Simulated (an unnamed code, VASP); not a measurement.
## Mg: VASP beside the unnamed code

```xyz
1
Lattice="0.0000 2.2437 2.2437 2.2437 0.0000 2.2437 2.2437 2.2437 0.0000" Properties=species:S:1:pos:R:3 pbc="T T T"
Mg    0.0000    0.0000    0.0000
```

Alike in both runs: task single point; functional PBE; k mesh 16 × 16 × 16; occupations gaussian, width 0.1 eV; no spin polarisation.

```csv
,VASP,unnamed code
version,VASP 6.6.1,unnamed code
potentials or method,"VASP PAW PBE potentials, release 64 (Mg)","scalar-relativistic, plane waves, PAW"
plane-wave cutoff (eV),600,420
valence electrons in the cell,2,10
```

The unnamed code gave:

| Item | Value |
| --- | --- |
| gap on the k mesh at the Fermi level (eV) | none |
| pressure (GPa) | 0.9 |

Question: What did VASP give for the same quantities?

Answer: gap on the k mesh at the Fermi level (eV): none; pressure (GPa): 0.7.

A gap of «none» marks a metal or a gap that the smearing closes. VASP's potentials hold 2 valence electrons a cell and the unnamed code's 10, so a difference there can come from the potentials and not from the codes.

How long it took:

- unnamed code: 5.6 s of wall time on 1 thread (processor not recorded), started by `dft run input.yaml --threads 1 --pin off --max-ram 1331MiB --backend cpu --events-out ev --progress --plain --runs-dir out`.

Each run was timed once on a host shared with other jobs, which can slow it. A time includes anything else that the run computed. The unnamed code was a development build. These times show the scale of the cost.
